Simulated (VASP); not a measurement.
Here is a VASP 6.6.1 calculation.

The input INCAR:

```
SYSTEM = SiRu
PREC     = Accurate       ! precision mode
ENCUT    = 500            ! plane-wave cutoff, eV
EDIFF    = 1E-6           ! SCF threshold, eV
ISMEAR   = -1             ! smearing method
SIGMA    = 0.05           ! smearing width, eV
LREAL    = .FALSE.        ! projectors in reciprocal space
LASPH    = .TRUE.         ! aspherical terms in the spheres
NELM     = 120            ! most SCF steps
ALGO     = Normal         ! electronic algorithm
ISIF     = 2              ! what is computed and relaxed
LWAVE    = .FALSE.        ! write WAVECAR
LCHARG   = .FALSE.        ! write CHGCAR
GGA      = PE             ! functional
NBANDS   = 16             ! bands
GGA_COMPAT= .FALSE.
```

KPOINTS

```
regular mesh
0
G
  9 9 9
  0 0 0
```

Contents of POSCAR:

```
SiRu
1.0
    2.9368618493      0.0000000000      0.0000000000
    0.0000000000      2.9368618493      0.0000000000
    0.0000000000      0.0000000000      2.9368618493
Ru Si
1 1
Direct
    0.0000000000      0.0000000000      0.0000000000
    0.5000000000      0.5000000000      0.5000000000
```

Potentials or basis: VASP PAW PBE potentials, release 64 (Ru_pv, Si).

The run is started by

```console
$ cat potpaw_PBE.64/Ru_pv/POTCAR potpaw_PBE.64/Si/POTCAR > POTCAR
$ mpirun -np 1 vasp_std > vasp.out
```

(1) What does it give for the band gap on the k mesh?

(2) What does it give for the pressure?

Results:

(1) zero (band 9 reaches 13.29 eV, above the bottom of band 10 at 12.99 eV).

(2) 0.0 GPa.

Cost: the PBE single point behind this (2 atoms in its input) needed 8.2 s (wall time) on one MPI rank of Intel Xeon 6975P-C. The host was shared, so the time is rough.
